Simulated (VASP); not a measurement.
# LiNbO3 (R-3) in VASP: density of states with LDA

Aim: the density of states of LiNbO3 with LDA.

Program: VASP 6.6.1. These are calculated values, not measurements. Logs are shortened: lines on timing, memory, paths and dates and some standing lists are left out, and cuts for length are marked.

## (1) The cell of the first run

Symmetry: R-3, No. 148, trigonal system. Conventional cell: a = 5.146 Å, b = 5.146 Å, c = 13.859 Å, α = 90.00°, β = 90.00°, γ = 120.00°. Li (site symmetry 3) has 6 O at 2.10 to 2.19 Å within 2.8 Å. Within 2.5 Å of Nb (site symmetry 3) lie 6 O at 1.88 to 2.10 Å. O (site symmetry 1) has 2 Nb at 1.88 to 2.10 Å and 2 Li at 2.10 to 2.19 Å within 2.5 Å.

## (2) Density of states, LDA

Input file POSCAR:

```
LiNbO3
1.0
    2.5728411281      1.4854305179      4.6197910884
   -2.5728411281      1.4854305179      4.6197910884
    0.0000000000     -2.9708610357      4.6197910884
Li Nb O
2 2 6
Direct
    0.3567149619      0.3567149619      0.3567149619
    0.6432850381      0.6432850381      0.6432850381
    0.1441165762      0.1441165762      0.1441165762
    0.8558834238      0.8558834238      0.8558834238
    0.5602157488      0.9564036787      0.2200141858
    0.2200141858      0.5602157488      0.9564036787
    0.9564036787      0.2200141858      0.5602157488
    0.4397842512      0.0435963213      0.7799858142
    0.7799858142      0.4397842512      0.0435963213
    0.0435963213      0.7799858142      0.4397842512
```

Input file INCAR.step1:

```
SYSTEM = LiNbO3
ALGO     = Normal         ! electronic algorithm
EDIFF    = 1E-7           ! SCF threshold, eV
ENCUT    = 520            ! plane-wave cutoff, eV
ISIF     = 2              ! what is computed and relaxed
ISMEAR   = 0              ! smearing method
LASPH    = .TRUE.         ! aspherical terms in the spheres
LCHARG   = .TRUE.         ! write CHGCAR
LMAXMIX  = 4              ! l up to which the mixer works
LREAL    = .FALSE.        ! projectors in reciprocal space
LWAVE    = .FALSE.        ! write WAVECAR
NBANDS   = 45             ! bands
NELM     = 80             ! most SCF steps
PREC     = Accurate       ! precision mode
SIGMA    = 0.02           ! smearing width, eV
```

Input file KPOINTS.step1:

```
k-points
0
G
  6 6 6
  0 0 0
```

Input file INCAR.step2:

```
SYSTEM = LiNbO3
ALGO     = Normal         ! electronic algorithm
EDIFF    = 1E-7           ! SCF threshold, eV
ENCUT    = 520            ! plane-wave cutoff, eV
ICHARG   = 11             ! starting density
ISIF     = 2              ! what is computed and relaxed
ISMEAR   = -5             ! smearing method
LASPH    = .TRUE.         ! aspherical terms in the spheres
LCHARG   = .FALSE.        ! write CHGCAR
LMAXMIX  = 4              ! l up to which the mixer works
LORBIT   = 10             ! projections on sites
LREAL    = .FALSE.        ! projectors in reciprocal space
LWAVE    = .FALSE.        ! write WAVECAR
NBANDS   = 45             ! bands
NEDOS    = 2001           ! points of the DOS
NELM     = 80             ! most SCF steps
PREC     = Accurate       ! precision mode
SIGMA    = 0.02           ! smearing width, eV
```

Input file KPOINTS.step2:

```
k-points
0
G
  9 9 9
  0 0 0
```

Potentials or basis: VASP PAW LDA potentials, release 64 (Li_sv, Nb_sv, O).

On the command line:

```
$ cat potpaw_LDA.64/Li_sv/POTCAR potpaw_LDA.64/Nb_sv/POTCAR potpaw_LDA.64/O/POTCAR > POTCAR
$ cp INCAR.step1 INCAR
$ cp KPOINTS.step1 KPOINTS
$ mpirun -np 1 vasp_std > vasp.out
$ cp INCAR.step2 INCAR
$ cp KPOINTS.step2 KPOINTS
$ mpirun -np 1 vasp_std > vasp.out
```

OUTCAR:

```text
SYSTEM = LiNbO3
   EDIFF = 1E-7
   ENCUT = 520
   ICHARG = 11
   ISIF = 2
   ISMEAR = -5
   LASPH = .TRUE.
   LORBIT = 10
   LREAL = .FALSE.
   NELM = 80
   PREC = Accurate

 ion  position               nearest neighbor table
   1  0.357  0.357  0.357-   8 2.10   9 2.10  10 2.10   6 2.19   7 2.19   5 2.19
   2  0.643  0.643  0.643-   5 2.10   6 2.10   7 2.10   9 2.19  10 2.19   8 2.19
   3  0.144  0.144  0.144-   8 1.88  10 1.88   9 1.88   7 2.10   6 2.10   5 2.10   4 3.04   4 3.04
                             4 3.04
   4  0.856  0.856  0.856-   5 1.88   7 1.88   6 1.88  10 2.10   9 2.10   8 2.10   3 3.04   3 3.04
                             3 3.04
   5  0.560  0.956  0.220-   4 1.88   2 2.10   3 2.10   1 2.19
   6  0.220  0.560  0.956-   4 1.88   2 2.10   3 2.10   1 2.19
   7  0.956  0.220  0.560-   4 1.88   2 2.10   3 2.10   1 2.19
   8  0.440  0.044  0.780-   3 1.88   1 2.10   4 2.10   2 2.19
   9  0.780  0.440  0.044-   3 1.88   1 2.10   4 2.10   2 2.19
  10  0.044  0.780  0.440-   3 1.88   1 2.10   4 2.10   2 2.19

  LATTYP: Found a trigonal (rhomboedric) cell.
 ALAT       =     5.4925845460
 COS(alpha) =     0.5611638124

  Lattice vectors:

 A1 = (   2.5728411281,   1.4854305179,   4.6197910884)
 A2 = (  -2.5728411281,   1.4854305179,   4.6197910884)
 A3 = (   0.0000000000,  -2.9708610357,   4.6197910884)

Analysis of symmetry for initial positions (statically):
=====================================================================
 Subroutine PRICEL returns:
 Original cell was already a primitive cell.

 Routine SETGRP: Setting up the symmetry group for a
 trigonal (rhombohedral) supercell.

 Subroutine GETGRP returns: Found  6 space group operations
 (whereof  6 operations were pure point group operations)
 out of a pool of 12 trial point group operations.

The static configuration has the point symmetry S_6 .

Analysis of symmetry for dynamics (positions and initial velocities):
=====================================================================
 Subroutine PRICEL returns:
 Original cell was already a primitive cell.

 Routine SETGRP: Setting up the symmetry group for a
 trigonal (rhombohedral) supercell.

 Subroutine GETGRP returns: Found  6 space group operations
 (whereof  6 operations were pure point group operations)
 out of a pool of 12 trial point group operations.

The dynamic configuration has the point symmetry S_6 .

 Subroutine INISYM returns: Found  6 space group operations
 (whereof  6 operations are pure point group operations),
 and found     1 'primitive' translations

----------------------------------------------------------------------------------------

                                     Primitive cell

  volume of cell :     105.9349

  direct lattice vectors                    reciprocal lattice vectors
     2.572841128  1.485430518  4.619791088     0.194337689  0.112200917  0.072153335
    -2.572841128  1.485430518  4.619791088    -0.194337689  0.112200917  0.072153335
     0.000000000 -2.970861036  4.619791088     0.000000000 -0.224401835  0.072153335

  length of vectors
     5.492584546  5.492584546  5.492584546     0.235716540  0.235716540  0.235716540

  position of ions in fractional coordinates (direct lattice)
     0.356714962  0.356714962  0.356714962
     0.643285038  0.643285038  0.643285038
     0.144116576  0.144116576  0.144116576
     0.855883424  0.855883424  0.855883424
     0.560215749  0.956403679  0.220014186
     0.220014186  0.560215749  0.956403679
     0.956403679  0.220014186  0.560215749
     0.439784251  0.043596321  0.779985814
     0.779985814  0.439784251  0.043596321
     0.043596321  0.779985814  0.439784251

  ion indices of the primitive-cell ions
   primitive index   ion index
                 1           1
                 2           2
                 3           3
                 4           4
                 5           5
                 6           6
                 7           7
                 8           8
                 9           9
                10          10

----------------------------------------------------------------------------------------

 KPOINTS: k-points

Automatic generation of k-mesh.
 Grid dimensions read from file:
 generate k-points for:    9    9    9

 Generating k-lattice:

  Cartesian coordinates                     Fractional coordinates (reciprocal lattice)
     0.021593077  0.012466769  0.008017037     0.111111111  0.000000000  0.000000000
    -0.021593077  0.012466769  0.008017037     0.000000000  0.111111111  0.000000000
     0.000000000 -0.024933537  0.008017037     0.000000000  0.000000000  0.111111111

  Length of vectors
     0.026190727  0.026190727  0.026190727

  Shift w.r.t. Gamma in fractional coordinates (k-lattice)
     0.000000000  0.000000000  0.000000000

 TETIRR: Found    711 inequivalent tetrahedra from     4374

 Subroutine IBZKPT returns following result:
 ===========================================

 Found    125 irreducible k-points:

 Following reciprocal coordinates:
            Coordinates               Weight
  0.000000  0.000000  0.000000      1.000000
  0.111111  0.000000 -0.000000      6.000000
  0.222222  0.000000 -0.000000      6.000000
  0.333333  0.000000 -0.000000      6.000000
  0.444444  0.000000 -0.000000      6.000000
  0.111111  0.111111 -0.000000      6.000000
[... 16 lines left out ...]
  0.444444  0.222222 -0.000000      6.000000
 -0.444444 -0.000000 -0.222222      6.000000
 [... further k-points ...]
   k-points           NKPTS =    125   k-points in BZ     NKDIM =    125   number of bands    NBANDS=     45
   number of dos      NEDOS =   2001   number of ions     NIONS =     10
   total plane-waves  NPLWV =  74088
   dimension x,y,z NGX =    42 NGY =   42 NGZ =   42
   dimension x,y,z NGXF=    84 NGYF=   84 NGZF=   84
   ions per type =               2   2   6
   NGX,Y,Z   is equivalent  to a cutoff of  12.71, 12.71, 12.71 a.u.
   NGXF,Y,Z  is equivalent  to a cutoff of  25.42, 25.42, 25.42 a.u.
 SYSTEM =  LiNbO3
   PREC   = accura    normal or accurate (medium, high low for compatibility)
   ISTART =      0    job   : 0-new  1-cont  2-samecut
   ICHARG =     11    charge: 1-file 2-atom 10-const
   ISPIN  =      1    spin polarized calculation?
   LNONCOLLINEAR =      F non collinear calculations
   LSORBIT =      F    spin-orbit coupling
   LASPH  =      T    aspherical Exc in radial PAW
   ENCUT  =  520.0 eV  38.22 Ry    6.18 a.u.  10.21 10.21 10.21*2*pi/ulx,y,z
   NELM   =     80;   NELMIN=  2; NELMDL=  0     # of ELM steps
   EDIFF  = 0.1E-06   stopping-criterion for ELM
   LREAL  =      F    real-space projection
   EDIFFG = 0.1E-05   stopping-criterion for IOM
   NSW    =      0    number of steps for IOM
   IBRION =     -1    ionic relax: 0-MD 1-quasi-New 2-CG
   NFREE  =      0    steps in history (QN), initial steepest desc. (CG)
   ISIF   =      2    stress and relaxation
   ISYM   =      2    0-nonsym 1-usesym 2-fastsym
   POTIM  = 0.5000    time-step for ionic-motion
   TEBEG  =    0.0;   TEEND  =   0.0 temperature during run
   PSTRESS=    0.0 pullay stress
   NELECT =      68.0000    total number of electrons
   NUPDOWN=      -1.0000    fix difference up-down
   EMIN   =  10.00;   EMAX   =-10.00  energy-range for DOS
   EFERMI =   0.00;   METHOD = LEGACY
   ISMEAR =    -5;   SIGMA  =   0.02  broadening in eV -4-tet -1-fermi 0-gaus
   EFERMI_NEDOS =   21; number of points for ismear=-14 and -15
   IALGO  =     38    algorithm
   IMIX   =      4    mixing-type and parameters
     AMIX     =   0.40;   BMIX     =  1.00
     AMIX_MAG =   1.60;   BMIX_MAG =  1.00
  volume/ion in A,a.u.               =      10.59        71.49
  Fermi-wavevector in a.u.,A,eV,Ry     =   1.412206  2.668683 27.134464  1.994327
  Thomas-Fermi vector in A             =   2.533979
   LORBIT       =     10    0 simple, 1 ext, 2 COOP (PROOUT), +10 PAW based schemes
   GGA     = CA    functional components
   LHFCALC =     F    Hartree Fock is set to
   AEXX    =    0.0000 exact exchange contribution
   IVDW    =     0    specifies the selected vdW correction
   LEPSILON=     F    determine dielectric tensor
   LRPA    =     F    only Hartree local field effects (RPA)
 non-spin polarized calculation
 Fermi weights with tetrahedron method with Bloechl corrections
  energy-cutoff  :      520.00
  volume of cell :      105.93
 maximum number of plane-waves:      2895
 NGX is ok and might be reduce to    42

 number of electron      67.9999995 magnetization

 Free energy of the ion-electron system (eV)
  ---------------------------------------------------
  ext. energy  EPLUGINS =         0.00000000
  ---------------------------------------------------
  free energy    TOTEN  =       -87.17960027 eV

  energy without entropy =      -87.17960027  energy(sigma->0) =      -87.17960027

 E-fermi :   3.1825     XC(G=0): -11.3022

 val. band max:        3.1567022381   @ k =  -0.3333  -0.3333   0.1111
 cond. band min:       7.1143353951   @ k =  -0.2222   0.2222   0.2222
 fundamental gap:      3.9576331570
 Fermi energy:         3.1824533334

 k-point     1 :       0.0000    0.0000    0.0000
  band No.  band energies     occupation
      1     -50.4377      2.00000
      2     -50.3346      2.00000
      3     -38.0072      2.00000
      4     -37.9929      2.00000
      5     -27.1855      2.00000
      6     -27.1855      2.00000
[... 1141 lines left out ...]
     44      12.2975      0.00000
     45      12.8516      0.00000

 [... further k-points ...]

------------------------ aborting loop because EDIFF is reached ----------------------------------------

  FORCE on cell =-STRESS in cart. coord.  units (eV):
  Direction    XX          YY          ZZ          XY          YZ          ZX
  --------------------------------------------------------------------------------------
  -------------------------------------------------------------------------------------
  Total        0.2052595      0.2052595      0.0543423     -0.0000000      0.0000000      0.0000000
  in kB        3.1043813      3.1043813      0.8218820     -0.0000002      0.0000000      0.0000000
  external PRESSURE =       2.3435482 kB  Pullay stress =       0.0000000 kB

 VOLUME and BASIS-vectors are now :
 -----------------------------------------------------------------------------
  energy-cutoff  :      520.00
  volume of cell :      105.93
      direct lattice vectors                 reciprocal lattice vectors
     2.572841128  1.485430518  4.619791088     0.194337689  0.112200917  0.072153335
    -2.572841128  1.485430518  4.619791088    -0.194337689  0.112200917  0.072153335
     0.000000000 -2.970861036  4.619791088     0.000000000 -0.224401835  0.072153335

 POSITION                                       TOTAL-FORCE (eV/Angst)
 -----------------------------------------------------------------------------------
      0.00000      0.00000      4.94385        -0.000000     -0.000000     -0.002767
      0.00000      0.00000      8.91553        -0.000000      0.000000      0.002767
      0.00000      0.00000      1.99737        -0.000000      0.000000      0.033277
      0.00000      0.00000     11.86201        -0.000000     -0.000000     -0.033277
     -1.01933      1.59920      8.02288        -0.014523     -0.037930      0.029667
     -0.87528     -1.68237      8.02288         0.040110      0.006388      0.029667
      1.89461      0.08316      8.02288        -0.025587      0.031542      0.029667
      1.01933     -1.59920      5.83649         0.014523      0.037930     -0.029667
      0.87528      1.68237      5.83649        -0.040110     -0.006388     -0.029667
     -1.89461     -0.08316      5.83649         0.025587     -0.031542     -0.029667
 -----------------------------------------------------------------------------------
    total drift:                               -0.000000     -0.000000      0.000000

  FREE ENERGIE OF THE ION-ELECTRON SYSTEM (eV)
  ---------------------------------------------------
  free  energy   TOTEN  =       -87.1796002741 eV

  energy  without entropy=      -87.1796002741  energy(sigma->0) =      -87.17960027

 total charge

# of ion       s       p       d       tot
------------------------------------------
    1        2.011   0.057   0.000   2.068
    2        2.011   0.057   0.000   2.068
    3        2.223   6.156   2.216  10.595
    4        2.223   6.156   2.216  10.595
    5        1.564   3.482   0.000   5.045
    6        1.564   3.482   0.000   5.045
    7        1.564   3.482   0.000   5.045
    8        1.564   3.482   0.000   5.045
    9        1.564   3.482   0.000   5.045
   10        1.564   3.482   0.000   5.045
--------------------------------------------------
tot         17.851  33.315   4.432  55.598
```

Wall time 10 min (1 thread of Intel Xeon Platinum 8559C (Emerald Rapids), shared host); peak memory 0.52 GiB.

Results:

| Item | Value |
| --- | --- |
| Valence electrons inside the program's atomic spheres | Li 2.07; Nb 10.60; O 5.04 |

Levels at points of the mesh, in eV from the valence-band top:
```tsv
k point	band 30	band 31	band 32	band 33	band 34	band 35	band 36	band 37	band 38	band 39
(0.00, 0.00, 0.00)	-0.57	-0.47	-0.33	-0.22	-0.22	4.39	4.76	4.87	4.87	5.18
```

Caveat: the cutoff is under 1.25 times the usual one of these potentials, so pressure, stress and relaxed cells hold a basis-set (Pulay) error.
